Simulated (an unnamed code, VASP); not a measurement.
**Sc2S: VASP beside the unnamed code**

INCAR

```
SYSTEM = Sc2S
ALGO = Normal
EDIFF = 1E-6
ENCUT = 520
GGA = PE
ISIF = 2
ISMEAR = -1
LASPH = .TRUE.
LCHARG = .TRUE.
LELF = .TRUE.
LREAL = .FALSE.
LVHAR = .TRUE.
LWAVE = .FALSE.
NBANDS = 21
NELM = 60
PREC = Accurate
SIGMA = 0.05
```

KPOINTS

```
k-points
0
G
  12 12 12
  0 0 0
```

The input POSCAR:

```
Sc2S
1.0
    1.6200059144     -0.9353108507      4.7716134632
    0.0000000000      1.8706217016      4.7716134631
   -1.6200059144     -0.9353108507      4.7716134632
S Sc
1 2
Direct
    0.0000000000      0.0000000000      0.0000000000
    0.2376131740      0.2376131740      0.2376131740
    0.7623868260      0.7623868260      0.7623868260
```

Input for the unnamed code:

```yaml
crystal:
  lattice:
    - [1.6200059144, -0.9353108507, 4.7716134632]
    - [0.0, 1.8706217016, 4.7716134631]
    - [-1.6200059144, -0.9353108507, 4.7716134632]
  atoms:
    - { symbol: S, position: [0.0, 0.0, 0.0] }
    - { symbol: Sc, position: [0.237613174, 0.237613174, 0.237613174] }
    - { symbol: Sc, position: [0.762386826, 0.762386826, 0.762386826] }
kpoints:
  mp_grid: { grid: [12, 12, 12] }
  band_path:
    path:
      - [0.0, 0.0, 0.0]
      - [0.5, 0.5, 0.5]
      - [0.8077185801, 0.1922814199, 0.5]
      - [0.5, -0.1922814199, 0.1922814199]
      - [0.5, 0.0, 0.0]
      - [0.0, 0.0, 0.0]
      - [0.3461407099, -0.3461407099, 0.0]
      - [0.6538592901, 0.0, 0.3461407099]
      - [0.5, 0.0, 0.5]
    npoints: 14
scf:
  occupations: { method: fermi_dirac, width: 0.05 }
hamiltonian:
  xc: pbe
  pseudopotentials: { kind: paw }
output:
  forces: true
  stress: true
  eigenvalues: true
  populations: true
  bader: true
  write_density: true
  write_potential: true
  elf: true
  volumetric_format: npy
```

Change from the starting cell: volume scaled by 0.7, PAW files.

Alike in both runs: task single point; functional PBE; k mesh 12 × 12 × 12; occupations fermi-dirac, width 0.05 eV; no spin polarisation.

|  | VASP | unnamed code |
| --- | --- | --- |
| version | VASP 6.6.1 | unnamed code |
| potentials or method | VASP PAW PBE potentials, release 64 (S, Sc_sv) | PAW with the unnamed code's default frozen-core files, scalar-relativistic |
| plane-wave cutoff (eV) | 520 | 420 |
| valence electrons in the cell | 28 | 28 |

|  | VASP | unnamed code | unnamed code less VASP |
| --- | --- | --- | --- |
| pressure (GPa) | 48.7 | 48.1 | -0.62 |
| traceless stress, the component that is largest in VASP (GPa) | -0.07 | -0.07 | +0.001 |
| rms of the force components (eV/Å) | 0.029 | 0.001 | -0.0285 |

Atom by atom the forces differ by 0.030 eV/Å (rms over components). Both programs put the cell under a high pressure, so it lies far from rest at this level.

Cost of the runs:

|  | VASP | unnamed code |
| --- | --- | --- |
| wall time | not given | 43 s |
| run on | 1 core | 1 thread |
| processor | virtual AMD Turin | Intel Xeon Platinum 8375C (Ice Lake) |
| launch command | `mpirun -np 1 vasp_std > vasp.out` | `dft run input.yaml --threads 1 --pin off --max-ram 3072MiB --backend cpu --events-out ev --progress --plain --runs-dir out` |

Each run was timed once on a host shared with other jobs, which can slow it. A run may also have computed things that aren't shown. The unnamed code was a development build.
